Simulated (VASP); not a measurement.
# CoPdO2 (R-3m) in VASP: single point with PBE+U

Aim: the single point of CoPdO2 with PBE+U.

Everything below comes from runs of VASP 6.6.1. Logs are shortened: lines on timing, memory, paths and dates and some standing lists are left out, and cuts for length are marked.

**1. The cell of the first run**

It takes space group R-3m (No. 166, trigonal). Conventional cell: a = 2.866 Å, b = 2.866 Å, c = 17.833 Å, α = 90.00°, β = 90.00°, γ = 120.00°. Co (site symmetry -3m) has 6 O at 1.92 Å within 2.5 Å. Pd (site symmetry -3m) has 2 O at 2.00 Å within 2.7 Å. Within 2.5 Å of O (site symmetry 3m) lie 3 Co at 1.92 Å and 1 Pd at 2.00 Å.

**2. Single point, PBE+U**

INCAR

```
SYSTEM = CoPdO2
PREC = Accurate
ENCUT = 520
EDIFF = 1E-7
ISMEAR = 0
SIGMA = 0.1
LREAL = .False.
LASPH = .True.
NELM = 150
ALGO = Normal
ISIF = 2
LWAVE = .False.
LCHARG = .False.
LMAXMIX = 4
LDAU = .True.
LDAUTYPE = 2
LDAUL = 2 -1 -1
LDAUU = 3.32 0 0
LDAUJ = 0 0 0
LDAUPRINT = 1
GGA = PE
NBANDS = 58
```

KPOINTS

```
regular mesh
0
Gamma
  12 12 2
  0 0 0
```

POSCAR

```
CoPdO2
1.0
    2.8661705653      0.0000000000      0.0000000000
   -1.4330852827      2.4821765212      0.0000000000
    0.0000000000      0.0000000000     17.8332604661
Co Pd O
3 3 6
Direct
    0.6666666667      0.3333333333      0.8333333333
    0.3333333333      0.6666666667      0.1666666667
    0.0000000000      0.0000000000      0.5000000000
    0.0000000000      0.0000000000      0.0000000000
    0.6666666667      0.3333333333      0.3333333333
    0.3333333333      0.6666666667      0.6666666667
    0.3333333333      0.6666666667      0.7789578370
    0.0000000000      0.0000000000      0.8877088297
    0.0000000000      0.0000000000      0.1122911703
    0.6666666667      0.3333333333      0.2210421630
    0.6666666667      0.3333333333      0.4456245036
    0.3333333333      0.6666666667      0.5543754964
```

Potentials or basis: VASP PAW PBE potentials, release 64 (Co, Pd, O).

Command:

```console
$ cat potpaw_PBE.64/Co/POTCAR potpaw_PBE.64/Pd/POTCAR potpaw_PBE.64/O/POTCAR > POTCAR
$ mpirun -np 1 vasp_std > vasp.out
```

OUTCAR:

```text
SYSTEM = CoPdO2
   PREC = Accurate
   ENCUT = 520
   EDIFF = 1E-7
   ISMEAR = 0
   LREAL = .False.
   LASPH = .True.
   NELM = 150
   ISIF = 2
   GGA = PE

 ion  position               nearest neighbor table
   1  0.667  0.333  0.833-   7 1.92   7 1.92   7 1.92   8 1.92   8 1.92   8 1.92
   2  0.333  0.667  0.167-  10 1.92  10 1.92  10 1.92   9 1.92   9 1.92   9 1.92
   3  0.000  0.000  0.500-  11 1.92  12 1.92  11 1.92  12 1.92  11 1.92  12 1.92
   4  0.000  0.000  0.000-   8 2.00   9 2.00
   5  0.667  0.333  0.333-  10 2.00  11 2.00
   6  0.333  0.667  0.667-   7 2.00  12 2.00
   7  0.333  0.667  0.779-   1 1.92   1 1.92   1 1.92   6 2.00
   8  0.000  0.000  0.888-   1 1.92   1 1.92   1 1.92   4 2.00
   9  0.000  0.000  0.112-   2 1.92   2 1.92   2 1.92   4 2.00
  10  0.667  0.333  0.221-   2 1.92   2 1.92   2 1.92   5 2.00
  11  0.667  0.333  0.446-   3 1.92   3 1.92   3 1.92   5 2.00
  12  0.333  0.667  0.554-   3 1.92   3 1.92   3 1.92   6 2.00

  LATTYP: Found a hexagonal cell.
 ALAT       =     2.8661705653
 C/A-ratio  =     6.2219815813

  Lattice vectors:

 A1 = (   2.8661705653,   0.0000000000,   0.0000000000)
 A2 = (  -1.4330852827,   2.4821765212,   0.0000000000)
 A3 = (   0.0000000000,   0.0000000000,  17.8332604661)

Analysis of symmetry for initial positions (statically):
=====================================================================
 Subroutine PRICEL returns following result:

  LATTYP: Found a trigonal (rhomboedric) cell.
 ALAT       =     6.1704491113
 COS(alpha) =     0.8921201042

  Lattice vectors:

 A1 = (   1.4330852830,  -0.8273921739,  -5.9444201566)
 A2 = (  -1.4330852832,  -0.8273921734,  -5.9444201530)
 A3 = (   0.0000000003,   1.6547843473,  -5.9444201566)

   3 primitive cells build up your supercell.

 Routine SETGRP: Setting up the symmetry group for a
 hexagonal supercell.

 Subroutine GETGRP returns: Found 12 space group operations
 (whereof 12 operations were pure point group operations)
 out of a pool of 24 trial point group operations.

The static configuration has the point symmetry D_3d.

Analysis of symmetry for dynamics (positions and initial velocities):
=====================================================================
 Subroutine PRICEL returns following result:

  LATTYP: Found a trigonal (rhomboedric) cell.
 ALAT       =     6.1704491113
 COS(alpha) =     0.8921201042

  Lattice vectors:

 A1 = (   1.4330852830,  -0.8273921739,  -5.9444201566)
 A2 = (  -1.4330852832,  -0.8273921734,  -5.9444201530)
 A3 = (   0.0000000003,   1.6547843473,  -5.9444201566)

   3 primitive cells build up your supercell.

 Routine SETGRP: Setting up the symmetry group for a
 hexagonal supercell.

 Subroutine GETGRP returns: Found 12 space group operations
 (whereof 12 operations were pure point group operations)
 out of a pool of 24 trial point group operations.

The dynamic configuration has the point symmetry D_3d.

 Subroutine INISYM returns: Found 12 space group operations
 (whereof 12 operations are pure point group operations),
 and found     3 'primitive' translations

----------------------------------------------------------------------------------------

                                     Primitive cell

  volume of cell :      42.2906

  direct lattice vectors                    reciprocal lattice vectors
     1.433085283 -0.827392174 -5.944420157     0.348897589 -0.201436117 -0.056074995
    -1.433085283 -0.827392173 -5.944420153    -0.348897589 -0.201436117 -0.056074995
     0.000000000  1.654784347 -5.944420157     0.000000000  0.402872234 -0.056074995

  length of vectors
     6.170449111  6.170449108  6.170449111     0.406755998  0.406755998  0.406755998

  position of ions in fractional coordinates (direct lattice)
     0.500000000  0.500000000  0.500000000
     0.000000000  0.000000000  0.000000000
     0.887708829  0.887708830  0.887708830
     0.112291170  0.112291170  0.112291170

  ion indices of the primitive-cell ions
   primitive index   ion index
                 1           1
                 2           4
                 3          11
                 4          10

----------------------------------------------------------------------------------------

 KPOINTS: regular mesh

Automatic generation of k-mesh.
 Grid dimensions read from file:
 generate k-points for:   12   12    2

 Generating k-lattice:

  Cartesian coordinates                     Fractional coordinates (reciprocal lattice)
     0.029074799  0.016786343  0.000000000     0.083333333  0.000000000  0.000000000
     0.000000000  0.033572686  0.000000000     0.000000000  0.083333333  0.000000000
     0.000000000  0.000000000  0.028037498     0.000000000  0.000000000  0.500000000

  Length of vectors
     0.033572686  0.033572686  0.028037498

  Shift w.r.t. Gamma in fractional coordinates (k-lattice)
     0.000000000  0.000000000  0.000000000

 Subroutine IBZKPT returns following result:
 ===========================================

 Found     38 irreducible k-points:

 Following reciprocal coordinates:
            Coordinates               Weight
  0.000000  0.000000  0.000000      1.000000
  0.083333  0.000000  0.000000      6.000000
  0.166667  0.000000  0.000000      6.000000
  0.250000  0.000000  0.000000      6.000000
  0.333333 -0.000000  0.000000      6.000000
  0.416667  0.000000  0.000000      6.000000
[... 16 lines left out ...]
  0.250000  0.000000  0.500000      6.000000
  0.333333 -0.000000  0.500000      6.000000
 [... further k-points ...]
   k-points           NKPTS =     38   k-points in BZ     NKDIM =     38   number of bands    NBANDS=     58
   number of dos      NEDOS =    301   number of ions     NIONS =     12
   total plane-waves  NPLWV =  80640
   dimension x,y,z NGX =    24 NGY =   24 NGZ =  140
   dimension x,y,z NGXF=    48 NGYF=   48 NGZF=  280
   ions per type =               3   3   6
   NGX,Y,Z   is equivalent  to a cutoff of  13.92, 13.92, 13.05 a.u.
   NGXF,Y,Z  is equivalent  to a cutoff of  27.84, 27.84, 26.10 a.u.
 SYSTEM =  CoPdO2
   PREC   = accura    normal or accurate (medium, high low for compatibility)
   ISTART =      0    job   : 0-new  1-cont  2-samecut
   ICHARG =      2    charge: 1-file 2-atom 10-const
   ISPIN  =      1    spin polarized calculation?
   LNONCOLLINEAR =      F non collinear calculations
   LSORBIT =      F    spin-orbit coupling
   LASPH  =      T    aspherical Exc in radial PAW
   ENCUT  =  520.0 eV  38.22 Ry    6.18 a.u.   5.33  5.33 33.16*2*pi/ulx,y,z
   NELM   =    150;   NELMIN=  2; NELMDL= -5     # of ELM steps
   EDIFF  = 0.1E-06   stopping-criterion for ELM
   LREAL  =      F    real-space projection
   EDIFFG = 0.1E-05   stopping-criterion for IOM
   NSW    =      0    number of steps for IOM
   IBRION =     -1    ionic relax: 0-MD 1-quasi-New 2-CG
   NFREE  =      0    steps in history (QN), initial steepest desc. (CG)
   ISIF   =      2    stress and relaxation
   ISYM   =      2    0-nonsym 1-usesym 2-fastsym
   POTIM  = 0.5000    time-step for ionic-motion
   TEBEG  =    0.0;   TEEND  =   0.0 temperature during run
   PSTRESS=    0.0 pullay stress
   NELECT =      93.0000    total number of electrons
   NUPDOWN=      -1.0000    fix difference up-down
   EMIN   =  10.00;   EMAX   =-10.00  energy-range for DOS
   EFERMI =   0.00;   METHOD = LEGACY
   ISMEAR =     0;   SIGMA  =   0.10  broadening in eV -4-tet -1-fermi 0-gaus
   EFERMI_NEDOS =   21; number of points for ismear=-14 and -15
   IALGO  =     38    algorithm
   IMIX   =      4    mixing-type and parameters
     AMIX     =   0.40;   BMIX     =  1.00
     AMIX_MAG =   1.60;   BMIX_MAG =  1.00
  volume/ion in A,a.u.               =      10.57        71.35
  Fermi-wavevector in a.u.,A,eV,Ry     =   1.476094  2.789413 29.645099  2.178853
  Thomas-Fermi vector in A             =   2.590663
   LORBIT       =      0    0 simple, 1 ext, 2 COOP (PROOUT), +10 PAW based schemes
 LDA+U is selected, type is set to LDAUTYPE =  2
   angular momentum for each species LDAUL =     2   -1   -1
   U (eV)           for each species LDAUU =   3.3  0.0  0.0
   J (eV)           for each species LDAUJ =   0.0  0.0  0.0
   GGA     = PE    functional components
   LHFCALC =     F    Hartree Fock is set to
   AEXX    =    0.0000 exact exchange contribution
   IVDW    =     0    specifies the selected vdW correction
   LEPSILON=     F    determine dielectric tensor
   LRPA    =     F    only Hartree local field effects (RPA)
 non-spin polarized calculation
 Gauss-broadening in eV      SIGMA  =   0.10
  energy-cutoff  :      520.00
  volume of cell :      126.87
 maximum number of plane-waves:      3462
 NGX is ok and might be reduce to    24
   NGX = 11   NGY = 11   NGZ = 67

atom =   1  type =  1  l = 2

 onsite density matrix

spin component  1

  0.7723  0.0000  0.0000  0.2695 -0.0000
  0.0000  0.5847  0.0000 -0.0000  0.2695
  0.0000  0.0000  0.9663  0.0000  0.0000
  0.2695 -0.0000  0.0000  0.5847 -0.0000
 -0.0000  0.2695  0.0000 -0.0000  0.7723

spin component  2

  0.7723  0.0000  0.0000  0.2695 -0.0000
  0.0000  0.5847  0.0000 -0.0000  0.2695
  0.0000  0.0000  0.9663  0.0000  0.0000
  0.2695 -0.0000  0.0000  0.5847 -0.0000
 -0.0000  0.2695  0.0000 -0.0000  0.7723
[... 67 lines left out ...]
 occupancies and eigenvectors

  o =  0.3931  v =  0.5523 -0.2461 -0.0000 -0.7770  0.1750  0.0000  0.0000  0.0000  0.0000  0.0000      0.0000  0.0000  0.0000  0.0000  0.0000  0.0000  0.0000  0.0000  0.0000  0.0000
  o =  0.3931  v =  0.0000  0.0000  0.0000  0.0000  0.0000  0.5523 -0.2461 -0.0000 -0.7770  0.1750      0.0000  0.0000  0.0000  0.0000  0.0000  0.0000  0.0000  0.0000  0.0000  0.0000
  o =  0.3931  v = -0.1750 -0.7770 -0.0000  0.2461  0.5523  0.0000  0.0000  0.0000  0.0000  0.0000      0.0000  0.0000  0.0000  0.0000  0.0000  0.0000  0.0000  0.0000  0.0000  0.0000
  o =  0.3931  v =  0.0000  0.0000  0.0000  0.0000  0.0000 -0.1750 -0.7770 -0.0000  0.2461  0.5523      0.0000  0.0000  0.0000  0.0000  0.0000  0.0000  0.0000  0.0000  0.0000  0.0000
  o =  0.9638  v =  0.0000  0.0000  0.0000  0.0000  0.0000  0.7770  0.1750 -0.0000  0.5523  0.2461      0.0000  0.0000  0.0000  0.0000  0.0000  0.0000  0.0000  0.0000  0.0000  0.0000
  o =  0.9638  v =  0.7770  0.1750 -0.0000  0.5523  0.2461  0.0000  0.0000  0.0000  0.0000  0.0000      0.0000  0.0000  0.0000  0.0000  0.0000  0.0000  0.0000  0.0000  0.0000  0.0000
  o =  0.9638  v =  0.0000  0.0000  0.0000  0.0000  0.0000 -0.2461  0.5523 -0.0000 -0.1750  0.7770      0.0000  0.0000  0.0000  0.0000  0.0000  0.0000  0.0000  0.0000  0.0000  0.0000
  o =  0.9638  v = -0.2461  0.5523 -0.0000 -0.1750  0.7770  0.0000  0.0000  0.0000  0.0000  0.0000      0.0000  0.0000  0.0000  0.0000  0.0000  0.0000  0.0000  0.0000  0.0000  0.0000
  o =  0.9663  v =  0.0000  0.0000  1.0000  0.0000  0.0000  0.0000  0.0000  0.0000  0.0000  0.0000      0.0000  0.0000  0.0000  0.0000  0.0000  0.0000  0.0000  0.0000  0.0000  0.0000
  o =  0.9663  v =  0.0000  0.0000  0.0000  0.0000  0.0000  0.0000  0.0000  1.0000  0.0000  0.0000      0.0000  0.0000  0.0000  0.0000  0.0000  0.0000  0.0000  0.0000  0.0000  0.0000

 number of electron      93.0000006 magnetization

 Free energy of the ion-electron system (eV)
  ---------------------------------------------------
  ext. energy  EPLUGINS =         0.00000000
  ---------------------------------------------------
  free energy    TOTEN  =       -70.54218507 eV

  energy without entropy =      -70.51803144  energy(sigma->0) =      -70.53010826

 E-fermi :   7.4321     XC(G=0): -12.3007

 val. band max:        7.4282605991   @ k =   0.3333   0.0833   0.0000
 cond. band min:       7.4421180858   @ k =   0.2500   0.1667   0.5000
 fundamental gap:      0.0138574867
 Fermi energy:         7.4321175031

 k-point     1 :       0.0000    0.0000    0.0000
  band No.  band energies     occupation
      1     -13.1856      2.00000
      2     -13.0720      2.00000
      3     -13.0720      2.00000
      4     -11.5580      2.00000
      5     -11.5580      2.00000
      6     -11.3733      2.00000
[... 1453 lines left out ...]
     57      11.5583      0.00000
     58      16.5437      0.00000

 [... further k-points ...]
[... 5 lines left out ...]
  --------------------------------------------------------------------------------------
  -------------------------------------------------------------------------------------
  Total       -1.1147303     -1.1147303     -0.2557955      0.0000000      0.0000000      0.0000000
  in kB      -14.0771564    -14.0771564     -3.2302636      0.0000000      0.0000000      0.0000000
  external PRESSURE =     -10.4615255 kB  Pullay stress =       0.0000000 kB

 VOLUME and BASIS-vectors are now :
 -----------------------------------------------------------------------------
  energy-cutoff  :      520.00
  volume of cell :      126.87
      direct lattice vectors                 reciprocal lattice vectors
     2.866170565  0.000000000  0.000000000     0.348897589  0.201436117  0.000000000
    -1.433085283  2.482176521  0.000000000     0.000000000  0.402872234  0.000000000
     0.000000000  0.000000000 17.833260466     0.000000000  0.000000000  0.056074995

 POSITION                                       TOTAL-FORCE (eV/Angst)
 -----------------------------------------------------------------------------------
      1.43309      0.82739     14.86105         0.000000     -0.000000      0.000000
     -0.00000      1.65478      2.97221        -0.000000     -0.000000      0.000000
      0.00000      0.00000      8.91663         0.000000     -0.000000      0.000000
      0.00000      0.00000      0.00000         0.000000     -0.000000      0.000000
      1.43309      0.82739      5.94442         0.000000     -0.000000      0.000000
     -0.00000      1.65478     11.88884         0.000000     -0.000000      0.000000
     -0.00000      1.65478     13.89136         0.000000      0.000000      0.084421
      0.00000      0.00000     15.83074        -0.000000      0.000000     -0.084421
      0.00000      0.00000      2.00252         0.000000      0.000000      0.084421
      1.43309      0.82739      3.94190        -0.000000      0.000000     -0.084421
      1.43309      0.82739      7.94694         0.000000      0.000000      0.084421
     -0.00000      1.65478      9.88632        -0.000000     -0.000000     -0.084421
 -----------------------------------------------------------------------------------
    total drift:                                0.000000      0.000000      0.000000

  FREE ENERGIE OF THE ION-ELECTRON SYSTEM (eV)
  ---------------------------------------------------
  free  energy   TOTEN  =       -70.5421850686 eV

  energy  without entropy=      -70.5180314421  energy(sigma->0) =      -70.53010826
```

It took 9.1 min on 1 thread of Intel Xeon Platinum 8375C at 2.90GHz (Ice Lake), shared host; peak memory 0.41 GiB.

Results:

* Free energy: -70.5422 eV
* Pressure: -1.0 GPa
* Largest force: 0.084 eV/Å

Forces in eV/Å, atoms in the order of the input:
```
Co   0.000  0.000  0.000
Co   0.000  0.000  0.000
Co   0.000  0.000  0.000
Pd   0.000  0.000  0.000
Pd   0.000  0.000  0.000
Pd   0.000  0.000  0.000
O    0.000  0.000  0.084
O    0.000  0.000 -0.084
O    0.000  0.000  0.084
O    0.000  0.000 -0.084
O    0.000  0.000  0.084
O    0.000  0.000 -0.084
```

Eigenvalues of the final occupation matrices:
| site | spin | trace | eigenvalues |
| --- | --- | --- | --- |
| site 1 d | 1 | 3.68 | 0.39 0.39 0.96 0.96 0.97 |
| site 1 d | 2 | 3.68 | 0.39 0.39 0.96 0.96 0.97 |
| site 2 d | 1 | 3.68 | 0.39 0.39 0.96 0.96 0.97 |
| site 2 d | 2 | 3.68 | 0.39 0.39 0.96 0.96 0.97 |
| site 3 d | 1 | 3.68 | 0.39 0.39 0.96 0.96 0.97 |
| site 3 d | 2 | 3.68 | 0.39 0.39 0.96 0.96 0.97 |

Caveat: an odd number of electrons without spin polarisation forces a metal; a magnetic or distorted state may lie lower; the run has no spin polarisation; U without spin polarisation on a metal has little footing. Spin polarisation is off, so any magnetic state and its effect on volume and gap are missing.
